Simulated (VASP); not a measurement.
# Pt (Cmcm) in VASP: single point with PBEsol

Aim: the single point of Pt with PBEsol.

Program: VASP 6.6.1. These are calculated values, not measurements. Logs are shortened: lines on timing, memory, paths and dates and some standing lists are left out, and cuts for length are marked.

## 1. The cell of the first run

The structure is orthorhombic, space group Cmcm (No. 63). Conventional cell: a = 2.857 Å, b = 4.614 Å, c = 4.792 Å, α = 90.00°, β = 90.00°, γ = 90.00°. Pt (site symmetry m2m) has 12 Pt at 2.71 to 2.89 Å within 3.6 Å.

## 2. Single point, PBEsol (strain +0.0350 x Voigt [1, -1, 0, 0, 0, 0])

Input file INCAR:

```
SYSTEM = Pt
ALGO = Fast ; EDIFF = 1E-7
ENCUT = 520 ; GGA = PS
ISIF = 2 ; ISMEAR = 0
LASPH = .TRUE. ; LCHARG = .FALSE.
LREAL = .FALSE. ; LWAVE = .FALSE.
NBANDS = 17 ; NELM = 80
PREC = Accurate ; SIGMA = 0.15
```

Input file KPOINTS:

```
k-points
0
G
  18 18 10
  0 0 0
```

Input file POSCAR:

```
Pt
1.0
    2.8572889123      0.0000000000      0.0000000000
   -1.4286444562      2.3071283252      0.0000000000
    0.0000000000      0.0000000000      4.7921340000
Pt
2
Direct
    0.6666666667      0.3333333333      0.7500000000
    0.3333333333      0.6666666667      0.2500000000
```

Potentials or basis: VASP PAW PBE potentials, release 64 (Pt).

Command:

```
$ cat potpaw_PBE.64/Pt/POTCAR > POTCAR
$ mpirun -np 1 vasp_std > vasp.out
```

OUTCAR:

```text
SYSTEM = Pt
   EDIFF = 1E-7
   ENCUT = 520
   GGA = PS
   ISIF = 2
   ISMEAR = 0
   LASPH = .TRUE.
   LREAL = .FALSE.
   NELM = 80
   PREC = Accurate

 ion  position               nearest neighbor table
   1  0.667  0.333  0.750-   2 2.85   2 2.85   2 2.89   2 2.89   2 2.89   2 2.89
   2  0.333  0.667  0.250-   1 2.85   1 2.85   1 2.89   1 2.89   1 2.89   1 2.89

  Warning from LATTYP: Monoclinic adjustment (A1->A3, A2->A1, A3->A2)!
  LATTYP: Found a base centered orthorhombic cell.
 ALAT       =     2.8572889123
 B/A-ratio  =     1.6149072747
 C/A-ratio  =     1.6771611647

  Lattice vectors:

 A1 = (   1.4286444562,  -2.3071283252,   0.0000000000)
 A2 = (   1.4286444561,   2.3071283252,   0.0000000000)
 A3 = (   0.0000000000,   0.0000000000,   4.7921340000)

Analysis of symmetry for initial positions (statically):
=====================================================================
 Subroutine PRICEL returns:
 Original cell was already a primitive cell.

 Routine SETGRP: Setting up the symmetry group for a
 base centered orthorhombic supercell.

 Subroutine GETGRP returns: Found  8 space group operations
 (whereof  4 operations were pure point group operations)
 out of a pool of  8 trial point group operations.

The static configuration has the point symmetry C_2h.
 The point group associated with its full space group is D_2h.

Analysis of symmetry for dynamics (positions and initial velocities):
=====================================================================
 Subroutine PRICEL returns:
 Original cell was already a primitive cell.

 Routine SETGRP: Setting up the symmetry group for a
 base centered orthorhombic supercell.

 Subroutine GETGRP returns: Found  8 space group operations
 (whereof  4 operations were pure point group operations)
 out of a pool of  8 trial point group operations.

The dynamic configuration has the point symmetry C_2h.
 The point group associated with its full space group is D_2h.

 Subroutine INISYM returns: Found  8 space group operations
 (whereof  4 operations are pure point group operations),
 and found     1 'primitive' translations

----------------------------------------------------------------------------------------

                                     Primitive cell

  volume of cell :      31.5904

  direct lattice vectors                    reciprocal lattice vectors
     2.857288912  0.000000000  0.000000000     0.349982109  0.216719631  0.000000000
    -1.428644456  2.307128325  0.000000000     0.000000000  0.433439263  0.000000000
     0.000000000  0.000000000  4.792134000     0.000000000  0.000000000  0.208675300

  length of vectors
     2.857288912  2.713644430  4.792134000     0.411648971  0.433439263  0.208675300

  position of ions in fractional coordinates (direct lattice)
     0.666666667  0.333333333  0.750000000
     0.333333333  0.666666667  0.250000000

  ion indices of the primitive-cell ions
   primitive index   ion index
                 1           1
                 2           2

----------------------------------------------------------------------------------------

 KPOINTS: k-points

Automatic generation of k-mesh.
 Grid dimensions read from file:
 generate k-points for:   18   18   10

 Generating k-lattice:

  Cartesian coordinates                     Fractional coordinates (reciprocal lattice)
     0.019443451  0.012039980  0.000000000     0.055555556  0.000000000  0.000000000
     0.000000000  0.024079959  0.000000000     0.000000000  0.055555556  0.000000000
     0.000000000  0.000000000  0.020867530     0.000000000  0.000000000  0.100000000

  Length of vectors
     0.022869387  0.024079959  0.020867530

  Shift w.r.t. Gamma in fractional coordinates (k-lattice)
     0.000000000  0.000000000  0.000000000

 Subroutine IBZKPT returns following result:
 ===========================================

 Found    546 irreducible k-points:

 Following reciprocal coordinates:
            Coordinates               Weight
  0.000000  0.000000  0.000000      1.000000
  0.055556  0.000000  0.000000      4.000000
  0.111111  0.000000  0.000000      4.000000
  0.166667 -0.000000  0.000000      4.000000
  0.222222  0.000000  0.000000      4.000000
  0.277778  0.000000  0.000000      4.000000
[... 16 lines left out ...]
 -0.333333  0.055556  0.000000      4.000000
 -0.277778  0.055556  0.000000      4.000000
 [... further k-points ...]
   k-points           NKPTS =    546   k-points in BZ     NKDIM =    546   number of bands    NBANDS=     17
   number of dos      NEDOS =    301   number of ions     NIONS =      2
   total plane-waves  NPLWV =  17280
   dimension x,y,z NGX =    24 NGY =   20 NGZ =   36
   dimension x,y,z NGXF=    48 NGYF=   40 NGZF=   72
   ions per type =               2
   NGX,Y,Z   is equivalent  to a cutoff of  13.96, 12.25, 12.49 a.u.
   NGXF,Y,Z  is equivalent  to a cutoff of  27.93, 24.51, 24.98 a.u.
 SYSTEM =  Pt
   PREC   = accura    normal or accurate (medium, high low for compatibility)
   ISTART =      0    job   : 0-new  1-cont  2-samecut
   ICHARG =      2    charge: 1-file 2-atom 10-const
   ISPIN  =      1    spin polarized calculation?
   LNONCOLLINEAR =      F non collinear calculations
   LSORBIT =      F    spin-orbit coupling
   LASPH  =      T    aspherical Exc in radial PAW
   ENCUT  =  520.0 eV  38.22 Ry    6.18 a.u.   5.31  5.05  8.91*2*pi/ulx,y,z
   NELM   =     80;   NELMIN=  2; NELMDL= -5     # of ELM steps
   EDIFF  = 0.1E-06   stopping-criterion for ELM
   LREAL  =      F    real-space projection
   EDIFFG = 0.1E-05   stopping-criterion for IOM
   NSW    =      0    number of steps for IOM
   IBRION =     -1    ionic relax: 0-MD 1-quasi-New 2-CG
   NFREE  =      0    steps in history (QN), initial steepest desc. (CG)
   ISIF   =      2    stress and relaxation
   ISYM   =      2    0-nonsym 1-usesym 2-fastsym
   POTIM  = 0.5000    time-step for ionic-motion
   TEBEG  =    0.0;   TEEND  =   0.0 temperature during run
   PSTRESS=    0.0 pullay stress
   NELECT =      20.0000    total number of electrons
   NUPDOWN=      -1.0000    fix difference up-down
   EMIN   =  10.00;   EMAX   =-10.00  energy-range for DOS
   EFERMI =   0.00;   METHOD = LEGACY
   ISMEAR =     0;   SIGMA  =   0.15  broadening in eV -4-tet -1-fermi 0-gaus
   EFERMI_NEDOS =   21; number of points for ismear=-14 and -15
   IALGO  =     68    algorithm
   IMIX   =      4    mixing-type and parameters
     AMIX     =   0.40;   BMIX     =  1.00
     AMIX_MAG =   1.60;   BMIX_MAG =  1.00
  volume/ion in A,a.u.               =      15.80       106.59
  Fermi-wavevector in a.u.,A,eV,Ry     =   1.405723  2.656432 26.885905  1.976058
  Thomas-Fermi vector in A             =   2.528156
   LORBIT       =      0    0 simple, 1 ext, 2 COOP (PROOUT), +10 PAW based schemes
   GGA     = PS    functional components
   LHFCALC =     F    Hartree Fock is set to
   AEXX    =    0.0000 exact exchange contribution
   IVDW    =     0    specifies the selected vdW correction
   LEPSILON=     F    determine dielectric tensor
   LRPA    =     F    only Hartree local field effects (RPA)
 non-spin polarized calculation
 RMM-DIIS sequential band-by-band and
 Gauss-broadening in eV      SIGMA  =   0.15
  energy-cutoff  :      520.00
  volume of cell :       31.59
 maximum number of plane-waves:       876
 NGX is ok and might be reduce to    24

 number of electron      20.0000002 magnetization

 Free energy of the ion-electron system (eV)
  ---------------------------------------------------
  ext. energy  EPLUGINS =         0.00000000
  ---------------------------------------------------
  free energy    TOTEN  =       -13.72791591 eV

  energy without entropy =      -13.68388515  energy(sigma->0) =      -13.70590053

 E-fermi :  10.1891     XC(G=0): -13.3475

 val. band max:       10.1886471666   @ k =   0.2222   0.3889   0.3000
 cond. band min:      10.1907767897   @ k =   0.2222   0.3333   0.1000
 fundamental gap:      0.0021296231
 Fermi energy:        10.1890829551

 k-point     1 :       0.0000    0.0000    0.0000
  band No.  band energies     occupation
      1       0.4400      2.00000
      2       3.1027      2.00000
      3       6.1786      2.00000
      4       6.2277      2.00000
      5       6.5775      2.00000
      6       7.4150      2.00000
[... 9 lines left out ...]
     16      27.4734      0.00000
     17      30.4637      0.00000

 k-point     2 :       0.0556    0.0000    0.0000
  band No.  band energies     occupation
      1       0.5481      2.00000
      2       3.2014      2.00000
      3       6.0772      2.00000
      4       6.3593      2.00000
      5       6.5786      2.00000
      6       7.4525      2.00000
[... 9 lines left out ...]
     16      27.5781      0.00000
     17      29.8985      0.00000

 k-point     3 :       0.1111    0.0000    0.0000
  band No.  band energies     occupation
      1       0.8642      2.00000
      2       3.4779      2.00000
      3       5.9548      2.00000
      4       6.4491      2.00000
      5       6.6846      2.00000
      6       7.5917      2.00000
[... 9 lines left out ...]
     16      27.5936      0.00000
     17      29.2523      0.00000

 k-point     4 :       0.1667   -0.0000    0.0000
  band No.  band energies     occupation
      1       1.3618      2.00000
      2       3.8568      2.00000
      3       5.8513      2.00000
      4       6.3530      2.00000
      5       6.8728      2.00000
      6       7.0262      2.00000
[... 9 lines left out ...]
     16      27.5664      0.00000
     17      28.5073      0.00000
[... 343 lines left out ...]
      1       3.4685      2.00000
      2       4.1071      2.00000
      3       4.9955      2.00000
      4       6.3493      2.00000
      5       6.9309      2.00000
      6       7.0743      2.00000
[... 9 lines left out ...]
     16      24.7327      0.00000
     17      24.7432      0.00000

 k-point    23 :      -0.3333    0.0556    0.0000
  band No.  band energies     occupation
      1       3.0009      2.00000
      2       4.2554      2.00000
      3       5.3938      2.00000
      4       6.0993      2.00000
      5       6.4531      2.00000
      6       7.2984      2.00000
[... 9 lines left out ...]
     16      25.5640      0.00000
     17      26.6284      0.00000

 k-point    24 :      -0.2778    0.0556    0.0000
  band No.  band energies     occupation
      1       2.3656      2.00000
      2       4.3049      2.00000
      3       5.8508      2.00000
      4       5.9082      2.00000
      5       6.2063      2.00000
      6       7.5085      2.00000
[... 9 lines left out ...]
     16      26.4497      0.00000
     17      28.3952      0.00000

 [... further k-points ...]
[... 5 lines left out ...]
  --------------------------------------------------------------------------------------
  -------------------------------------------------------------------------------------
  Total       -2.9282895     -0.5767652     -2.3704710      0.0000000      0.0000000      0.0000000
  in kB     -148.5147999    -29.2519469   -120.2237765      0.0000000      0.0000000      0.0000000
  external PRESSURE =     -99.3301744 kB  Pullay stress =       0.0000000 kB

 VOLUME and BASIS-vectors are now :
 -----------------------------------------------------------------------------
  energy-cutoff  :      520.00
  volume of cell :       31.59
      direct lattice vectors                 reciprocal lattice vectors
     2.857288912  0.000000000  0.000000000     0.349982109  0.216719631  0.000000000
    -1.428644456  2.307128325  0.000000000     0.000000000  0.433439263  0.000000000
     0.000000000  0.000000000  4.792134000     0.000000000  0.000000000  0.208675300

 POSITION                                       TOTAL-FORCE (eV/Angst)
 -----------------------------------------------------------------------------------
      1.42864      0.76904      3.59410        -0.000000      0.030245     -0.000000
     -0.00000      1.53809      1.19803         0.000000     -0.030245      0.000000
 -----------------------------------------------------------------------------------
    total drift:                               -0.000000      0.000000     -0.000000

  FREE ENERGIE OF THE ION-ELECTRON SYSTEM (eV)
  ---------------------------------------------------
  free  energy   TOTEN  =       -13.7279159054 eV

  energy  without entropy=      -13.6838851518  energy(sigma->0) =      -13.70590053
```

It took 76 s on 1 thread of Intel Xeon 6975P-C (Granite Rapids), shared host; peak memory 0.35 GiB.

Results:

```
Free energy            : -13.7279 eV
Pressure               : -9.9 GPa
Largest force          : 0.030 eV/Å
Band gap on the k mesh : zero (bands 10 and 11 overlap by 1.49 eV)
```

Forces in eV/Å, atoms in the order of the input:
```
Pt   0.000  0.030  0.000
Pt   0.000 -0.030  0.000
```

Caveat: the cell differs from its parent crystal (strain +0.0350 x Voigt [1, -1, 0, 0, 0, 0]); the stress differs along the axes, from -15 to -3 GPa; the PAW data sets were made with another functional, which shifts forces and pressure a little; spin-orbit coupling is left out, which moves the levels of the heavy elements.
